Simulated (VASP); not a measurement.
Wanted: the native input for a VASP 6.6.1 run.

```
Task                   : single point
Functional             : BLYP
Potentials or basis    : VASP PAW PBE potentials, release 64 (Fe)
Cutoff                 : 520 eV
k mesh                 : 16 × 16 × 9
Occupations            : fermi-dirac, width 0.1 eV
Spin                   : no spin polarisation
Dipole correction      : no
Further INCAR settings : ALGO = Normal; EDIFF = 1e-06; NBANDS = 15
```

The structure of Fe lies in POSCAR:

```
Fe
1.0
    2.5926257761      0.0000000000      0.0000000000
   -1.2963128881      2.2452797846      0.0000000000
    0.0000000000      0.0000000000      4.0886287921
Fe
2
Direct
    0.3333333333      0.6666666667      0.2500000000
    0.6666666667      0.3333333333      0.7500000000
```

This isn't the form of Fe at room conditions, which is bcc.

One way to write it, as run:

INCAR

```
SYSTEM = Fe
PREC = Accurate
ENCUT = 520
EDIFF = 1E-6
ISMEAR = -1
SIGMA = 0.1
LREAL = .FALSE.
LASPH = .TRUE.
NELM = 60
ALGO = Normal
ISIF = 2
LWAVE = .FALSE.
LCHARG = .TRUE.
GGA = B5
ALDAX = 1.0
AGGAX = 1.0
AGGAC = 1.0
ALDAC = 0.0
LELF = .TRUE.
LVHAR = .TRUE.
NBANDS = 15
```

KPOINTS

```
regular mesh
0
G
  16 16 9
  0 0 0
```

Potentials or basis: VASP PAW PBE potentials, release 64 (Fe).

The run is started by

```console
$ cat potpaw_PBE.64/Fe/POTCAR > POTCAR
$ mpirun -np 1 vasp_std > vasp.out
```

It gave:

```json
{
 "Pressure": "-21.9 GPa",
 "Band gap on the k mesh": "zero (bands 8 and 9 overlap by 1.48 eV)"
}
```

Caveat: the cell stands under tension; the PAW data sets were made with another functional, which shifts forces and pressure a little; the run has no spin polarisation.

It took 30 s on 1 thread of Intel(R) Xeon(R) 6975P-C (Granite Rapids), on a shared host, peak memory 0.16 GiB.
